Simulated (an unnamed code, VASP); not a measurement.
# HC4: VASP beside the unnamed code

The input INCAR:

```
PREC = Accurate ; ENCUT = 520
EDIFF = 1E-6 ; ISMEAR = 0
SIGMA = 0.1 ; LREAL = False
LASPH = True ; NELM = 80
ALGO = Normal ; ISIF = 2
LWAVE = False ; LCHARG = False
LDIPOL = True ; IDIPOL = 3
DIPOL = 0.5 0.5 0.227 ; GGA = PE
IVDW = 12 ; NBANDS = 28
```

File KPOINTS:

```
Automatic mesh
0
Gamma
  6 6 1
```

Contents of POSCAR:

```
HC4
1.0
    4.9314011428      0.0000000001      0.0000000000
   -2.4657005715      4.2707186659      0.0000000000
    0.0000000000      0.0000000000     18.0000000000
C H
8 2
Direct
    0.1666666667      0.3333333333      0.2222222222
    0.1666666667      0.8333333333      0.2222222222
    0.6666666667      0.3333333333      0.2222222222
    0.6666666667      0.8333333333      0.2222222222
    0.3333333333      0.1666666667      0.2222222222
    0.3333333333      0.6666666667      0.2222222222
    0.8333333333      0.1666666667      0.2222222222
    0.8333333333      0.6666666667      0.2222222222
    0.1840954590      0.1840961602      0.2472222222
    0.3159045410      0.3159038398      0.2472222222
```

Input for the unnamed code:

```yaml
crystal:
  lattice:
    - [4.9314011428, 1.0e-10, 0.0]
    - [-2.4657005715, 4.2707186659, 0.0]
    - [0.0, 0.0, 18.0]
  atoms:
    - { symbol: C, position: [0.1666666667, 0.3333333333, 0.2222222222] }
    - { symbol: C, position: [0.1666666667, 0.8333333333, 0.2222222222] }
    - { symbol: C, position: [0.6666666667, 0.3333333333, 0.2222222222] }
    - { symbol: C, position: [0.6666666667, 0.8333333333, 0.2222222222] }
    - { symbol: C, position: [0.3333333333, 0.1666666667, 0.2222222222] }
    - { symbol: C, position: [0.3333333333, 0.6666666667, 0.2222222222] }
    - { symbol: C, position: [0.8333333333, 0.1666666667, 0.2222222222] }
    - { symbol: C, position: [0.8333333333, 0.6666666667, 0.2222222222] }
    - { symbol: H, position: [0.184095459, 0.1840961602, 0.2472222222] }
    - { symbol: H, position: [0.315904541, 0.3159038398, 0.2472222222] }
basis:
  ecutwfc: 420
kpoints:
  mp_grid: { grid: [6, 6, 1] }
hamiltonian:
  xc: pbe
  pseudopotentials: { kind: paw, paw: { folder: soft_1 } }
  dispersion: d3bj
scf:
  occupations: { method: gaussian, width: 0.1 }
output:
  forces: true
  eigenvalues: true
efield:
  axis: 3
  dipole_correction: true
  ramp_width: 0.04
```

Alike in both runs: task single point; functional PBE; dispersion D3(BJ); k mesh 6 × 6 × 1; occupations gaussian, width 0.1 eV; no spin polarisation.

|  | VASP | unnamed code |
| --- | --- | --- |
| version | VASP 6.6.1 | unnamed code |
| potentials or method | VASP PAW PBE potentials, release 64 (C, H) | scalar-relativistic, plane waves, PAW |
| plane-wave cutoff (eV) | 520 | 420 |
| valence electrons in the cell | 34 | 34 |

|  | VASP | unnamed code | unnamed code less VASP |
| --- | --- | --- | --- |
| gap on the k mesh at the Fermi level (eV) | none | none | - |
| rms of the force components (eV/Å) | 10.433 | 10.256 | -0.1773 |

Atom by atom the forces differ by 0.183 eV/Å (rms over components). A gap of «none» marks a metal or a gap that the smearing closes. The unnamed code's warnings: structure snapped to symmetry.

Time and hardware:

|  | VASP | unnamed code |
| --- | --- | --- |
| wall time | not given | 12 s |
| run on | 1 core | 1 thread |
| processor | Intel Xeon 6975P-C (Granite Rapids) | Arm Neoverse V2 |
| launch command | `mpirun -np 1 vasp_std > vasp.out` | `dft run input.yaml --threads 1 --pin off --max-ram 3072MiB --backend cpu --events-out ev --progress --plain --runs-dir out` |

Each time is that of a single run on a shared host, so it is rough. A time includes anything else that the run computed. The unnamed code was a development build. These times show the scale of the cost.
